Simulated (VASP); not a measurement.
# Hf2Cd (I4/mmm) in VASP: single point with LDA

Aim: the single point of Hf2Cd with LDA.

All numbers are computed with VASP 6.6.1; they aren't measurements. Logs are shortened: lines on timing, memory, paths and dates and some standing lists are left out, and cuts for length are marked.

### Step 1. The cell of the first run

It takes space group I4/mmm (No. 139, tetragonal). The conventional cell has a = 3.062 Å, b = 3.062 Å, c = 13.767 Å, α = 90.00°, β = 90.00°, γ = 90.00°. Hf (site symmetry 4mm) has 8 Hf at 3.05 to 3.06 Å and 4 Cd at 3.21 Å within 4.0 Å. Within 4.0 Å of Cd (site symmetry 4/mmm) lie 4 Cd at 3.06 Å and 8 Hf at 3.21 Å.

### Step 2. Single point, LDA

INCAR reads:

```
PREC = Accurate
ENCUT = 520
EDIFF = 1E-6
ISMEAR = -1
SIGMA = 0.05
LREAL = False
LASPH = True
NELM = 100
ALGO = Normal
ISIF = 2
LWAVE = False
LCHARG = False
NBANDS = 23
```

KPOINTS reads:

```
regular mesh
0
Gamma
  17 17 17
```

POSCAR reads:

```
Hf2Cd
1.0
   -1.5312450500      1.5312450500      6.8832632300
    1.5312450500     -1.5312450500      6.8832632300
    1.5312450500      1.5312450500     -6.8832632300
Hf Cd
2 1
Direct
    0.6720431500      0.6720431500      0.0000000000
    0.3279568500      0.3279568500      0.0000000000
    0.0000000000      0.0000000000      0.0000000000
```

Potentials or basis: VASP PAW LDA potentials, release 64 (Hf_pv, Cd).

Run with:

```sh
cat potpaw_LDA.64/Hf_pv/POTCAR potpaw_LDA.64/Cd/POTCAR > POTCAR
mpirun -np 1 vasp_std > vasp.out
```

OUTCAR:

```text
PREC = Accurate
   ENCUT = 520
   EDIFF = 1E-6
   ISMEAR = -1
   LREAL = False
   LASPH = True
   NELM = 100
   ISIF = 2

 ion  position               nearest neighbor table
   1  0.672  0.672  0.000-   2 3.05   2 3.05   2 3.05   2 3.05   3 3.21   3 3.21   3 3.21   3 3.21

   2  0.328  0.328  0.000-   1 3.05   1 3.05   1 3.05   1 3.05   3 3.21   3 3.21   3 3.21   3 3.21

   3  0.000  0.000  0.000-   1 3.21   1 3.21   1 3.21   2 3.21   1 3.21   2 3.21   2 3.21   2 3.21

  LATTYP: Found a body centered tetragonal cell.
 ALAT       =     3.0624901000
 C/A-ratio  =     4.4952068449

  Lattice vectors:

 A1 = (  -1.5312450500,   1.5312450500,   6.8832632300)
 A2 = (   1.5312450500,  -1.5312450500,   6.8832632300)
 A3 = (   1.5312450500,   1.5312450500,  -6.8832632300)

Analysis of symmetry for initial positions (statically):
=====================================================================
 Subroutine PRICEL returns:
 Original cell was already a primitive cell.

 Routine SETGRP: Setting up the symmetry group for a
 body centered tetragonal supercell.

 Subroutine GETGRP returns: Found 16 space group operations
 (whereof 16 operations were pure point group operations)
 out of a pool of 16 trial point group operations.

The static configuration has the point symmetry D_4h.

Analysis of symmetry for dynamics (positions and initial velocities):
=====================================================================
 Subroutine PRICEL returns:
 Original cell was already a primitive cell.

 Routine SETGRP: Setting up the symmetry group for a
 body centered tetragonal supercell.

 Subroutine GETGRP returns: Found 16 space group operations
 (whereof 16 operations were pure point group operations)
 out of a pool of 16 trial point group operations.

The dynamic configuration has the point symmetry D_4h.

 Subroutine INISYM returns: Found 16 space group operations
 (whereof 16 operations are pure point group operations),
 and found     1 'primitive' translations

----------------------------------------------------------------------------------------

                                     Primitive cell

  volume of cell :      64.5571

  direct lattice vectors                    reciprocal lattice vectors
    -1.531245050  1.531245050  6.883263230     0.000000000  0.326531668  0.072639965
     1.531245050 -1.531245050  6.883263230     0.326531668  0.000000000  0.072639965
     1.531245050  1.531245050 -6.883263230     0.326531668  0.326531668  0.000000000

  length of vectors
     7.215866926  7.215866926  7.215866926     0.334513818  0.334513818  0.461785513

  position of ions in fractional coordinates (direct lattice)
     0.672043150  0.672043150  0.000000000
     0.327956850  0.327956850  0.000000000
     0.000000000  0.000000000  0.000000000

  ion indices of the primitive-cell ions
   primitive index   ion index
                 1           1
                 2           2
                 3           3

----------------------------------------------------------------------------------------

 KPOINTS: regular mesh

Automatic generation of k-mesh.
 Grid dimensions read from file:
 generate k-points for:   17   17   17

 Generating k-lattice:

  Cartesian coordinates                     Fractional coordinates (reciprocal lattice)
     0.000000000  0.019207745  0.004272939     0.058823529 -0.000000000  0.000000000
     0.019207745  0.000000000  0.004272939    -0.000000000  0.058823529  0.000000000
     0.019207745  0.019207745  0.000000000     0.000000000  0.000000000  0.058823529

  Length of vectors
     0.019677283  0.019677283  0.027163854

  Shift w.r.t. Gamma in fractional coordinates (k-lattice)
     0.000000000  0.000000000  0.000000000

 Subroutine IBZKPT returns following result:
 ===========================================

 Found    405 irreducible k-points:

 Following reciprocal coordinates:
            Coordinates               Weight
  0.000000  0.000000  0.000000      1.000000
  0.058824 -0.000000  0.000000      8.000000
  0.117647 -0.000000  0.000000      8.000000
  0.176471 -0.000000  0.000000      8.000000
  0.235294 -0.000000  0.000000      8.000000
  0.294118 -0.000000  0.000000      8.000000
[... 16 lines left out ...]
 -0.176471  0.058824  0.000000     16.000000
 -0.117647  0.058824 -0.000000     16.000000
 [... further k-points ...]
   k-points           NKPTS =    405   k-points in BZ     NKDIM =    405   number of bands    NBANDS=     23
   number of dos      NEDOS =    301   number of ions     NIONS =      3
   total plane-waves  NPLWV = 157464
   dimension x,y,z NGX =    54 NGY =   54 NGZ =   54
   dimension x,y,z NGXF=   108 NGYF=  108 NGZF=  108
   ions per type =               2   1
   NGX,Y,Z   is equivalent  to a cutoff of  12.44, 12.44, 12.44 a.u.
   NGXF,Y,Z  is equivalent  to a cutoff of  24.88, 24.88, 24.88 a.u.
 SYSTEM =  unknown system
   PREC   = accura    normal or accurate (medium, high low for compatibility)
   ISTART =      0    job   : 0-new  1-cont  2-samecut
   ICHARG =      2    charge: 1-file 2-atom 10-const
   ISPIN  =      1    spin polarized calculation?
   LNONCOLLINEAR =      F non collinear calculations
   LSORBIT =      F    spin-orbit coupling
   LASPH  =      T    aspherical Exc in radial PAW
   ENCUT  =  520.0 eV  38.22 Ry    6.18 a.u.  13.42 13.42 13.42*2*pi/ulx,y,z
   NELM   =    100;   NELMIN=  2; NELMDL= -5     # of ELM steps
   EDIFF  = 0.1E-05   stopping-criterion for ELM
   LREAL  =      F    real-space projection
   EDIFFG = 0.1E-04   stopping-criterion for IOM
   NSW    =      0    number of steps for IOM
   IBRION =     -1    ionic relax: 0-MD 1-quasi-New 2-CG
   NFREE  =      0    steps in history (QN), initial steepest desc. (CG)
   ISIF   =      2    stress and relaxation
   ISYM   =      2    0-nonsym 1-usesym 2-fastsym
   POTIM  = 0.5000    time-step for ionic-motion
   TEBEG  =    0.0;   TEEND  =   0.0 temperature during run
   PSTRESS=    0.0 pullay stress
   NELECT =      32.0000    total number of electrons
   NUPDOWN=      -1.0000    fix difference up-down
   EMIN   =  10.00;   EMAX   =-10.00  energy-range for DOS
   EFERMI =   0.00;   METHOD = LEGACY
   ISMEAR =    -1;   SIGMA  =   0.05  broadening in eV -4-tet -1-fermi 0-gaus
   EFERMI_NEDOS =   21; number of points for ismear=-14 and -15
   IALGO  =     38    algorithm
   IMIX   =      4    mixing-type and parameters
     AMIX     =   0.40;   BMIX     =  1.00
     AMIX_MAG =   1.60;   BMIX_MAG =  1.00
  volume/ion in A,a.u.               =      21.52       145.22
  Fermi-wavevector in a.u.,A,eV,Ry     =   1.295618  2.448363 22.839086  1.678625
  Thomas-Fermi vector in A             =   2.427126
   LORBIT       =      0    0 simple, 1 ext, 2 COOP (PROOUT), +10 PAW based schemes
   GGA     = CA    functional components
   LHFCALC =     F    Hartree Fock is set to
   AEXX    =    0.0000 exact exchange contribution
   IVDW    =     0    specifies the selected vdW correction
   LEPSILON=     F    determine dielectric tensor
   LRPA    =     F    only Hartree local field effects (RPA)
 non-spin polarized calculation
  energy-cutoff  :      520.00
  volume of cell :       64.56
 maximum number of plane-waves:      1762
 NGX is ok and might be reduce to    54

 number of electron      31.9999998 magnetization

 Free energy of the ion-electron system (eV)
  ---------------------------------------------------
  ext. energy  EPLUGINS =         0.00000000
  ---------------------------------------------------
  free energy    TOTEN  =       -23.21099799 eV

  energy without entropy =      -23.19314311  energy(sigma->0) =      -23.20207055

 E-fermi :   4.0850     XC(G=0): -11.5689

 val. band max:        4.0845443177   @ k =  -0.0588   0.3529   0.0588
 cond. band min:       4.0850193506   @ k =  -0.1765   0.4706   0.1176
 fundamental gap:      0.0004750329
 Fermi energy:         4.0849509692

 k-point     1 :       0.0000    0.0000    0.0000
  band No.  band energies     occupation
      1     -26.5539      2.00000
      2     -26.0880      2.00000
      3     -26.0880      2.00000
      4     -26.0210      2.00000
      5     -25.8814      2.00000
      6     -25.8814      2.00000
[... 15 lines left out ...]
     22       8.6170      0.00000
     23       8.9313      0.00000

 k-point     2 :       0.0588   -0.0000    0.0000
  band No.  band energies     occupation
      1     -26.5502      2.00000
      2     -26.1263      2.00000
      3     -26.0844      2.00000
      4     -26.0039      2.00000
      5     -25.9016      2.00000
      6     -25.8813      2.00000
[... 15 lines left out ...]
     22       8.6927      0.00000
     23       9.1238      0.00000

 k-point     3 :       0.1176   -0.0000    0.0000
  band No.  band energies     occupation
      1     -26.5405      2.00000
      2     -26.2049      2.00000
      3     -26.0742      2.00000
      4     -25.9863      2.00000
      5     -25.9576      2.00000
      6     -25.8814      2.00000
[... 15 lines left out ...]
     22       8.8706      0.00000
     23       9.3591      0.00000

 k-point     4 :       0.1765   -0.0000    0.0000
  band No.  band energies     occupation
      1     -26.5301      2.00000
      2     -26.3033      2.00000
      3     -26.0580      2.00000
      4     -26.0360      2.00000
      5     -25.9803      2.00000
      6     -25.8820      2.00000
[... 15 lines left out ...]
     22       9.0931      0.00000
     23       9.2443      0.00000

 k-point     5 :       0.2353   -0.0000    0.0000
  band No.  band energies     occupation
      1     -26.5296      2.00000
      2     -26.4105      2.00000
      3     -26.1141      2.00000
      4     -26.0372      2.00000
      5     -25.9851      2.00000
      6     -25.8840      2.00000
[... 15 lines left out ...]
     22       8.9034      0.00000
     23       9.3213      0.00000

 k-point     6 :       0.2941   -0.0000    0.0000
  band No.  band energies     occupation
      1     -26.5534      2.00000
      2     -26.5143      2.00000
      3     -26.1646      2.00000
      4     -26.0135      2.00000
      5     -25.9993      2.00000
      6     -25.8883      2.00000
[... 15 lines left out ...]
     22       8.7065      0.00000
     23       9.2238      0.00000

 k-point     7 :       0.3529    0.0000   -0.0000
  band No.  band energies     occupation
      1     -26.6026      2.00000
      2     -26.6024      2.00000
      3     -26.1745      2.00000
      4     -26.0217      2.00000
      5     -25.9885      2.00000
      6     -25.8958      2.00000
[... 353 lines left out ...]
     22       8.7875      0.00000
     23       9.0159      0.00000

 k-point    21 :      -0.2941    0.0588   -0.0000
  band No.  band energies     occupation
      1     -26.5493      2.00000
      2     -26.5094      2.00000
      3     -26.1652      2.00000
      4     -26.0543      2.00000
      5     -25.9797      2.00000
      6     -25.9077      2.00000
[... 15 lines left out ...]
     22       8.6946      0.00000
     23       9.0538      0.00000

 k-point    22 :      -0.2353    0.0588   -0.0000
  band No.  band energies     occupation
      1     -26.5256      2.00000
      2     -26.4058      2.00000
      3     -26.1148      2.00000
      4     -26.0733      2.00000
      5     -25.9705      2.00000
      6     -25.9034      2.00000
[... 15 lines left out ...]
     22       8.8099      0.00000
     23       8.9253      0.00000

 k-point    23 :      -0.1765    0.0588    0.0000
  band No.  band energies     occupation
      1     -26.5262      2.00000
      2     -26.2992      2.00000
      3     -26.0922      2.00000
      4     -26.0367      2.00000
      5     -25.9674      2.00000
      6     -25.9013      2.00000
[... 15 lines left out ...]
     22       8.7222      0.00000
     23       9.1255      0.00000

 k-point    24 :      -0.1176    0.0588   -0.0000
  band No.  band energies     occupation
      1     -26.5368      2.00000
      2     -26.2023      2.00000
      3     -26.1069      2.00000
      4     -25.9736      2.00000
      5     -25.9586      2.00000
      6     -25.9005      2.00000
[... 15 lines left out ...]
     22       8.5733      0.00000
     23       9.5161      0.00000

 [... further k-points ...]

------------------------ aborting loop because EDIFF is reached ----------------------------------------

  FORCE on cell =-STRESS in cart. coord.  units (eV):
  Direction    XX          YY          ZZ          XY          YZ          ZX
  --------------------------------------------------------------------------------------
  -------------------------------------------------------------------------------------
  Total       -2.4112087     -2.4112087     -2.4777358      0.0000000     -0.0000000      0.0000000
  in kB      -59.8413825    -59.8413825    -61.4924535      0.0000000     -0.0000000      0.0000000
  external PRESSURE =     -60.3917395 kB  Pullay stress =       0.0000000 kB

 VOLUME and BASIS-vectors are now :
 -----------------------------------------------------------------------------
  energy-cutoff  :      520.00
  volume of cell :       64.56
      direct lattice vectors                 reciprocal lattice vectors
    -1.531245050  1.531245050  6.883263230     0.000000000  0.326531668  0.072639965
     1.531245050 -1.531245050  6.883263230     0.326531668  0.000000000  0.072639965
     1.531245050  1.531245050 -6.883263230     0.326531668  0.326531668  0.000000000

 POSITION                                       TOTAL-FORCE (eV/Angst)
 -----------------------------------------------------------------------------------
      0.00000      0.00000      9.25170         0.000000      0.000000      0.107725
      0.00000      0.00000      4.51483        -0.000000     -0.000000     -0.107725
      0.00000      0.00000      0.00000         0.000000      0.000000      0.000000
 -----------------------------------------------------------------------------------
    total drift:                                0.000000      0.000000     -0.000000

  FREE ENERGIE OF THE ION-ELECTRON SYSTEM (eV)
  ---------------------------------------------------
  free  energy   TOTEN  =       -23.2109979866 eV

  energy  without entropy=      -23.1931431076  energy(sigma->0) =      -23.20207055
```

Run time: 31 min. Hardware: 1 thread of Intel Xeon Platinum 8488C (Sapphire Rapids), shared host; peak memory 0.76 GiB.

Results:

```yaml
Free_energy: -23.2110 eV
Pressure: -6.0 GPa
Largest_force: 0.108 eV/Å
Band_gap_on_the_k_mesh: zero (bands 16 and 17 overlap by 0.53 eV)
```

Forces in eV/Å, atoms in the order of the input:
```
Hf   0.000  0.000  0.108
Hf   0.000  0.000 -0.108
Cd   0.000  0.000  0.000
```

Stress tensor (GPa, compression positive):
```
-5.98  0.00  0.00
 0.00 -5.98  0.00
 0.00  0.00 -6.15
```

Caveat: the cell stands under tension; spin-orbit coupling is left out, which moves the levels of the heavy elements.
